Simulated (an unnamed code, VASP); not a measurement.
## Cu2O: VASP beside the unnamed code

File INCAR:

```
  PREC = Accurate
  ENCUT = 600
  EDIFF = 1E-6
  ISMEAR = 0
  SIGMA = 0.02
  LREAL = False
  LASPH = True
  NELM = 120
  ALGO = Normal
  ISIF = 2
  LWAVE = False
  LCHARG = False
  GGA = PE
  NBANDS = 37
  GGA_COMPAT = False
```

Contents of KPOINTS:

```
regular mesh
0
Gamma
  8 8 8
```

File POSCAR:

```
Cu2O
1.0
    4.3408006628      0.0000000000      0.0000000000
    0.0000000000      4.3408006628      0.0000000000
    0.0000000000      0.0000000000      4.3408006628
Cu O
4 2
Direct
    0.2500000000      0.2500000000      0.2500000000
    0.2500000000      0.7500000000      0.7500000000
    0.7500000000      0.7500000000      0.2500000000
    0.7500000000      0.2500000000      0.7500000000
    0.0000000000      0.0000000000      0.0000000000
    0.5000000000      0.5000000000      0.5000000000
```

Input for the unnamed code:

```yaml
crystal:
  lattice:
    - [4.3408006628, 0.0, 0.0]
    - [0.0, 4.3408006628, 0.0]
    - [0.0, 0.0, 4.3408006628]
  atoms:
    - { symbol: Cu, position: [0.25, 0.25, 0.25] }
    - { symbol: Cu, position: [0.25, 0.75, 0.75] }
    - { symbol: Cu, position: [0.75, 0.75, 0.25] }
    - { symbol: Cu, position: [0.75, 0.25, 0.75] }
    - { symbol: O, position: [0.0, 0.0, 0.0] }
    - { symbol: O, position: [0.5, 0.5, 0.5] }
basis:
  ecutwfc: 420
kpoints:
  mp_grid: { grid: [8, 8, 8] }
hamiltonian:
  xc: pbe
scf:
  occupations: { method: gaussian, width: 0.02 }
output:
  forces: true
  stress: true
  eigenvalues: true
```

Alike in both runs: task single point; functional PBE; k mesh 8 × 8 × 8; occupations gaussian, width 0.02 eV; no spin polarisation.

```csv
,VASP,unnamed code
version,VASP 6.6.1,unnamed code
potentials or method,"VASP PAW PBE potentials, release 64 (Cu, O)","scalar-relativistic, plane waves, PAW"
plane-wave cutoff (eV),600,420
valence electrons in the cell,56,88
```

|  | VASP | unnamed code | unnamed code less VASP |
| --- | --- | --- | --- |
| gap on the k mesh at the Fermi level (eV) | 0.42 | 0.42 | -0.004 |
| least direct gap on the mesh (eV) | 0.42 | 0.42 | -0.004 |
| pressure (GPa) | -2.5 | -3.1 | -0.56 |

With one functional, cell and mesh, what is left measures potentials, basis and numerics. VASP's potentials hold 56 valence electrons a cell and the unnamed code's 88, so a difference there can come from the potentials and not from the codes.

Run times:

- unnamed code: 9.2 s of wall time on 1 thread of an Arm Neoverse V1, started by `dft run input.yaml --threads 1 --pin off --max-ram 2560MiB --backend cpu --events-out ev --progress --plain --runs-dir out`.

Each time is that of a single run on a host shared with other jobs, which can slow it. A run may also have computed things that aren't shown. The unnamed code was a development build.
